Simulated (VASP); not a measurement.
# NiO2 (P-3m1) in VASP: further runs

NiO2 is run at these levels: PBEsol; tasks: single point.

All numbers are computed with VASP 6.6.1; they aren't measurements. Logs are shortened: lines on timing, memory, paths and dates and some standing lists are left out, and cuts for length are marked.

## (1) The cell of the first run

The structure is trigonal, space group P-3m1 (No. 164). Conventional cell: a = 2.784 Å, b = 2.784 Å, c = 4.973 Å, α = 90.00°, β = 90.00°, γ = 120.00°. Within 2.4 Å of Ni (site symmetry -3m) lie 6 O at 1.83 Å. Within 2.4 Å of O (site symmetry 3m) lie 3 Ni at 1.83 Å and 3 O at 2.37 Å.

## (2) Single point, PBEsol

File INCAR:

```
PREC = Accurate
ENCUT = 700
EDIFF = 1E-6
ISMEAR = 0
SIGMA = 0.05
LREAL = F
LASPH = T
NELM = 120
ALGO = Normal
ISIF = 2
LWAVE = F
LCHARG = F
GGA = PS
NBANDS = 22
GGA_COMPAT = F
```

File KPOINTS:

```
Automatic mesh
0
Gamma
  12 12 6
```

File POSCAR:

```
NiO2
1.0
    2.7839850047      0.0000000000      0.0000000000
   -1.3919925024      2.4110017378      0.0000000000
    0.0000000000      0.0000000000      4.9726140668
Ni O
1 2
Direct
    0.0000000000      0.0000000000      0.5000000000
    0.6666666667      0.3333333333      0.6750910825
    0.3333333333      0.6666666667      0.3249089175
```

Potentials or basis: VASP PAW PBE potentials, release 64 (Ni_sv_GW, O).

Command:

```
cat potpaw_PBE.64/Ni_sv_GW/POTCAR potpaw_PBE.64/O/POTCAR > POTCAR
mpirun -np 1 vasp_std > vasp.out
```

OUTCAR:

```text
PREC = Accurate
   ENCUT = 700
   EDIFF = 1E-6
   ISMEAR = 0
   LREAL = F
   LASPH = T
   NELM = 120
   ISIF = 2
   GGA = PS

 ion  position               nearest neighbor table
   1  0.000  0.000  0.500-   2 1.83   3 1.83   2 1.83   3 1.83   2 1.83   3 1.83
   2  0.667  0.333  0.675-   1 1.83   1 1.83   1 1.83
   3  0.333  0.667  0.325-   1 1.83   1 1.83   1 1.83

  LATTYP: Found a hexagonal cell.
 ALAT       =     2.7839850047
 C/A-ratio  =     1.7861497308

  Lattice vectors:

 A1 = (   2.7839850047,   0.0000000000,   0.0000000000)
 A2 = (  -1.3919925024,   2.4110017378,   0.0000000000)
 A3 = (   0.0000000000,   0.0000000000,   4.9726140668)

Analysis of symmetry for initial positions (statically):
=====================================================================
 Subroutine PRICEL returns:
 Original cell was already a primitive cell.

 Routine SETGRP: Setting up the symmetry group for a
 hexagonal supercell.

 Subroutine GETGRP returns: Found 12 space group operations
 (whereof 12 operations were pure point group operations)
 out of a pool of 24 trial point group operations.

The static configuration has the point symmetry D_3d.

Analysis of symmetry for dynamics (positions and initial velocities):
=====================================================================
 Subroutine PRICEL returns:
 Original cell was already a primitive cell.

 Routine SETGRP: Setting up the symmetry group for a
 hexagonal supercell.

 Subroutine GETGRP returns: Found 12 space group operations
 (whereof 12 operations were pure point group operations)
 out of a pool of 24 trial point group operations.

The dynamic configuration has the point symmetry D_3d.

 Subroutine INISYM returns: Found 12 space group operations
 (whereof 12 operations are pure point group operations),
 and found     1 'primitive' translations

----------------------------------------------------------------------------------------

                                     Primitive cell

  volume of cell :      33.3771

  direct lattice vectors                    reciprocal lattice vectors
     2.783985005  0.000000000  0.000000000     0.359197337  0.207382679  0.000000000
    -1.391992502  2.411001738  0.000000000     0.000000000  0.414765358  0.000000000
     0.000000000  0.000000000  4.972614067     0.000000000  0.000000000  0.201101470

  length of vectors
     2.783985005  2.783985005  4.972614067     0.414765358  0.414765358  0.201101470

  position of ions in fractional coordinates (direct lattice)
     0.000000000  0.000000000  0.500000000
     0.666666667  0.333333333  0.675091083
     0.333333333  0.666666667  0.324908917

  ion indices of the primitive-cell ions
   primitive index   ion index
                 1           1
                 2           2
                 3           3

----------------------------------------------------------------------------------------

 KPOINTS: Automatic mesh

Automatic generation of k-mesh.
 Grid dimensions read from file:
 generate k-points for:   12   12    6

 Generating k-lattice:

  Cartesian coordinates                     Fractional coordinates (reciprocal lattice)
     0.029933111  0.017281890  0.000000000     0.083333333  0.000000000  0.000000000
     0.000000000  0.034563780  0.000000000     0.000000000  0.083333333  0.000000000
     0.000000000  0.000000000  0.033516912     0.000000000  0.000000000  0.166666667

  Length of vectors
     0.034563780  0.034563780  0.033516912

  Shift w.r.t. Gamma in fractional coordinates (k-lattice)
     0.000000000  0.000000000  0.000000000

 Subroutine IBZKPT returns following result:
 ===========================================

 Found    100 irreducible k-points:

 Following reciprocal coordinates:
            Coordinates               Weight
  0.000000  0.000000  0.000000      1.000000
  0.083333  0.000000  0.000000      6.000000
  0.166667  0.000000  0.000000      6.000000
  0.250000  0.000000  0.000000      6.000000
  0.333333  0.000000  0.000000      6.000000
  0.416667  0.000000  0.000000      6.000000
[... 16 lines left out ...]
  0.166667  0.000000  0.166667      6.000000
  0.000000  0.166667  0.166667      6.000000
 [... further k-points ...]
   k-points           NKPTS =    100   k-points in BZ     NKDIM =    100   number of bands    NBANDS=     22
   number of dos      NEDOS =    301   number of ions     NIONS =      3
   total plane-waves  NPLWV =  27648
   dimension x,y,z NGX =    24 NGY =   24 NGZ =   48
   dimension x,y,z NGXF=    48 NGYF=   48 NGZF=   96
   ions per type =               1   2
   NGX,Y,Z   is equivalent  to a cutoff of  14.33, 14.33, 16.05 a.u.
   NGXF,Y,Z  is equivalent  to a cutoff of  28.66, 28.66, 32.10 a.u.
 SYSTEM =  unknown system
   PREC   = accura    normal or accurate (medium, high low for compatibility)
   ISTART =      0    job   : 0-new  1-cont  2-samecut
   ICHARG =      2    charge: 1-file 2-atom 10-const
   ISPIN  =      1    spin polarized calculation?
   LNONCOLLINEAR =      F non collinear calculations
   LSORBIT =      F    spin-orbit coupling
   LASPH  =      T    aspherical Exc in radial PAW
   ENCUT  =  700.0 eV  51.45 Ry    7.17 a.u.   6.01  6.01 10.73*2*pi/ulx,y,z
   NELM   =    120;   NELMIN=  2; NELMDL= -5     # of ELM steps
   EDIFF  = 0.1E-05   stopping-criterion for ELM
   LREAL  =      F    real-space projection
   EDIFFG = 0.1E-04   stopping-criterion for IOM
   NSW    =      0    number of steps for IOM
   IBRION =     -1    ionic relax: 0-MD 1-quasi-New 2-CG
   NFREE  =      0    steps in history (QN), initial steepest desc. (CG)
   ISIF   =      2    stress and relaxation
   ISYM   =      2    0-nonsym 1-usesym 2-fastsym
   POTIM  = 0.5000    time-step for ionic-motion
   TEBEG  =    0.0;   TEEND  =   0.0 temperature during run
   PSTRESS=    0.0 pullay stress
   NELECT =      30.0000    total number of electrons
   NUPDOWN=      -1.0000    fix difference up-down
   EMIN   =  10.00;   EMAX   =-10.00  energy-range for DOS
   EFERMI =   0.00;   METHOD = LEGACY
   ISMEAR =     0;   SIGMA  =   0.05  broadening in eV -4-tet -1-fermi 0-gaus
   EFERMI_NEDOS =   21; number of points for ismear=-14 and -15
   IALGO  =     38    algorithm
   IMIX   =      4    mixing-type and parameters
     AMIX     =   0.40;   BMIX     =  1.00
     AMIX_MAG =   1.60;   BMIX_MAG =  1.00
  volume/ion in A,a.u.               =      11.13        75.08
  Fermi-wavevector in a.u.,A,eV,Ry     =   1.579909  2.985596 33.961690  2.496114
  Thomas-Fermi vector in A             =   2.680217
   LORBIT       =      0    0 simple, 1 ext, 2 COOP (PROOUT), +10 PAW based schemes
   GGA     = PS    functional components
   LHFCALC =     F    Hartree Fock is set to
   AEXX    =    0.0000 exact exchange contribution
   IVDW    =     0    specifies the selected vdW correction
   LEPSILON=     F    determine dielectric tensor
   LRPA    =     F    only Hartree local field effects (RPA)
 non-spin polarized calculation
 Gauss-broadening in eV      SIGMA  =   0.05
  energy-cutoff  :      700.00
  volume of cell :       33.38
 maximum number of plane-waves:      1443
   NGX = 13   NGY = 13   NGZ = 21

 number of electron      30.0000008 magnetization

 Free energy of the ion-electron system (eV)
  ---------------------------------------------------
  ext. energy  EPLUGINS =         0.00000000
  ---------------------------------------------------
  free energy    TOTEN  =       -19.70247634 eV

  energy without entropy =      -19.70247634  energy(sigma->0) =      -19.70247634

 E-fermi :   2.1443     XC(G=0): -10.5488

 val. band max:        1.6541392178   @ k =   0.0833   0.0000   0.5000
 cond. band min:       2.7305138912   @ k =   0.2500   0.0000   0.3333
 fundamental gap:      1.0763746733
 Fermi energy:         2.1443065688

 k-point     1 :       0.0000    0.0000    0.0000
  band No.  band energies     occupation
      1    -102.4728      2.00000
      2     -63.0972      2.00000
      3     -63.0972      2.00000
      4     -62.6972      2.00000
      5     -18.6366      2.00000
      6     -15.6172      2.00000
[... 14 lines left out ...]
     21      21.2583      0.00000
     22      21.2602      0.00000

 k-point     2 :       0.0833    0.0000    0.0000
  band No.  band energies     occupation
      1    -102.4725      2.00000
      2     -63.1012      2.00000
      3     -63.0982      2.00000
      4     -62.6966      2.00000
      5     -18.5361      2.00000
      6     -15.6370      2.00000
[... 14 lines left out ...]
     21      20.5379      0.00000
     22      21.5465      0.00000

 k-point     3 :       0.1667    0.0000    0.0000
  band No.  band energies     occupation
      1    -102.4718      2.00000
      2     -63.1122      2.00000
      3     -63.1008      2.00000
      4     -62.6952      2.00000
      5     -18.2483      2.00000
      6     -15.6961      2.00000
[... 14 lines left out ...]
     21      19.1892      0.00000
     22      21.2431      0.00000

 k-point     4 :       0.2500    0.0000    0.0000
  band No.  band energies     occupation
      1    -102.4704      2.00000
      2     -63.1268      2.00000
      3     -63.1043      2.00000
      4     -62.6930      2.00000
      5     -17.8158      2.00000
      6     -15.7939      2.00000
[... 14 lines left out ...]
     21      17.9873      0.00000
     22      20.1479      0.00000

 k-point     5 :       0.3333    0.0000    0.0000
  band No.  band energies     occupation
      1    -102.4691      2.00000
      2     -63.1415      2.00000
      3     -63.1079      2.00000
      4     -62.6910      2.00000
      5     -17.3098      2.00000
      6     -15.9323      2.00000
[... 417 lines left out ...]
 k-point    22 :       0.0000    0.0833    0.1667
  band No.  band energies     occupation
      1    -102.4725      2.00000
      2     -63.1013      2.00000
      3     -63.0983      2.00000
      4     -62.6966      2.00000
      5     -18.5290      2.00000
      6     -15.6520      2.00000
[... 14 lines left out ...]
     21      20.5437      0.00000
     22      21.5227      0.00000

 k-point    23 :       0.1667    0.0000    0.1667
  band No.  band energies     occupation
      1    -102.4718      2.00000
      2     -63.1122      2.00000
      3     -63.1009      2.00000
      4     -62.6952      2.00000
      5     -18.2418      2.00000
      6     -15.7083      2.00000
[... 14 lines left out ...]
     21      19.2008      0.00000
     22      21.5315      0.00000

 k-point    24 :       0.0000    0.1667    0.1667
  band No.  band energies     occupation
      1    -102.4718      2.00000
      2     -63.1122      2.00000
      3     -63.1009      2.00000
      4     -62.6952      2.00000
      5     -18.2414      2.00000
      6     -15.7092      2.00000
[... 14 lines left out ...]
     21      19.1977      0.00000
     22      21.2396      0.00000

 [... further k-points ...]

------------------------ aborting loop because EDIFF is reached ----------------------------------------

  FORCE on cell =-STRESS in cart. coord.  units (eV):
  Direction    XX          YY          ZZ          XY          YZ          ZX
  --------------------------------------------------------------------------------------
  -------------------------------------------------------------------------------------
  Total        1.7968964      1.7968964      2.0868536     -0.0000000      0.0000000      0.0000000
  in kB       86.2550341     86.2550341    100.1736267     -0.0000000      0.0000000      0.0000000
  external PRESSURE =      90.8945650 kB  Pullay stress =       0.0000000 kB

 VOLUME and BASIS-vectors are now :
 -----------------------------------------------------------------------------
  energy-cutoff  :      700.00
  volume of cell :       33.38
      direct lattice vectors                 reciprocal lattice vectors
     2.783985005  0.000000000  0.000000000     0.359197337  0.207382679  0.000000000
    -1.391992502  2.411001738  0.000000000     0.000000000  0.414765358  0.000000000
     0.000000000  0.000000000  4.972614067     0.000000000  0.000000000  0.201101470

 POSITION                                       TOTAL-FORCE (eV/Angst)
 -----------------------------------------------------------------------------------
      0.00000      0.00000      2.48631        -0.000000      0.000000      0.000000
      1.39199      0.80367      3.35697        -0.000000     -0.000000      1.316069
     -0.00000      1.60733      1.61565         0.000000      0.000000     -1.316069
 -----------------------------------------------------------------------------------
    total drift:                               -0.000000      0.000000     -0.000000

  FREE ENERGIE OF THE ION-ELECTRON SYSTEM (eV)
  ---------------------------------------------------
  free  energy   TOTEN  =       -19.7024763385 eV

  energy  without entropy=      -19.7024763385  energy(sigma->0) =      -19.70247634
```

Wall time 2.3 min (1 thread of AMD EPYC 7R43 (Zen 3), shared host); peak memory 0.24 GiB.

What came out:

- Free energy: -19.7025 eV
- Pressure: 9.1 GPa
- Largest force: 1.316 eV/Å
- Band gap on the k mesh: 1.08 eV (least direct gap 1.43 eV)

Forces in eV/Å, atoms in the order of the input:
```
Ni   0.000  0.000  0.000
O    0.000  0.000  1.316
O    0.000  0.000 -1.316
```

Stress tensor (GPa, compression positive):
```
 8.63  0.00  0.00
 0.00  8.63  0.00
 0.00  0.00 10.02
```

Levels at points of the mesh, in eV from the valence-band top:
| k point | band 13 | band 14 | band 15 | band 16 | band 17 | band 18 |
| --- | --- | --- | --- | --- | --- | --- |
| (0.00, 0.00, 0.00) | -1.37 | -1.28 | -0.21 | 2.43 | 2.43 | 7.42 |
| (0.50, 0.00, 0.00) | -2.00 | -1.83 | -1.11 | 1.60 | 2.34 | 12.49 |
| (0.00, 0.00, 0.50) | -1.38 | -1.38 | -0.03 | 2.44 | 2.44 | 9.07 |
| (0.50, 0.00, 0.50) | -1.83 | -1.77 | -1.15 | 1.59 | 2.32 | 11.68 |

Caveat: the cell stands under pressure; the PAW data sets were made with another functional, which shifts forces and pressure a little; the run has no spin polarisation. Spin polarisation is off, so any magnetic state and its effect on volume and gap are missing.

## (3) Single point, PBEsol

File INCAR:

```
SYSTEM = NiO2
ALGO = Normal
EDIFF = 1E-6
ENCUT = 700
GGA = PS
GGA_COMPAT = .FALSE.
ISIF = 2
ISMEAR = 0
LASPH = .TRUE.
LCHARG = .FALSE.
LREAL = .FALSE.
LWAVE = .FALSE.
NBANDS = 22
NELM = 120
PREC = Accurate
SIGMA = 0.05
```

File KPOINTS:

```
k-points
0
G
  12 12 6
  0 0 0
```

File POSCAR:

```
NiO2
1.0
    2.8028105550      0.0000000000      0.0000000000
   -1.4014052775      2.4273051426      0.0000000000
    0.0000000000      0.0000000000      4.9060395955
Ni O
1 2
Direct
    0.0000000000      0.0000000000      0.5000000000
    0.6666666667      0.3333333333      0.7002287663
    0.3333333333      0.6666666667      0.2997712337
```

Potentials or basis: VASP PAW PBE potentials, release 64 (Ni_sv_GW, O).

Command:

```
cat potpaw_PBE.64/Ni_sv_GW/POTCAR potpaw_PBE.64/O/POTCAR > POTCAR
mpirun -np 1 vasp_std > vasp.out
```

It took 97 s on 1 thread of Intel Xeon Platinum 8259CL at 2.50GHz (Skylake/Cascade Lake), shared host; peak memory 0.26 GiB.

The run converged. Its results:

```yaml
Free_energy: -19.7281 eV
Pressure: -8.6 GPa
Largest_force: 0.993 eV/Å
Band_gap_on_the_k_mesh: 0.97 eV (least direct gap 1.14 eV)
```

Forces in eV/Å, atoms in the order of the input:
```
Ni   0.000  0.000  0.000
O    0.000  0.000 -0.993
O    0.000  0.000  0.993
```

Stress tensor (GPa, compression positive):
```
-8.05  0.00  0.00
 0.00 -8.05  0.00
 0.00  0.00 -9.73
```

Levels at points of the mesh, in eV from the valence-band top:
```tsv
k point	band 13	band 14	band 15	band 16	band 17	band 18
(0.00, 0.00, 0.00)	-0.95	-0.85	-0.38	2.16	2.16	7.36
(0.50, 0.00, 0.00)	-1.56	-1.55	-0.91	1.61	2.09	12.11
(0.00, 0.00, 0.50)	-0.97	-0.97	-0.14	2.18	2.18	9.22
(0.50, 0.00, 0.50)	-1.59	-1.55	-0.96	1.61	2.04	11.60
```

Caveat: the cell stands under tension; the PAW data sets were made with another functional, which shifts forces and pressure a little; the run has no spin polarisation. A k mesh can miss the band edges.
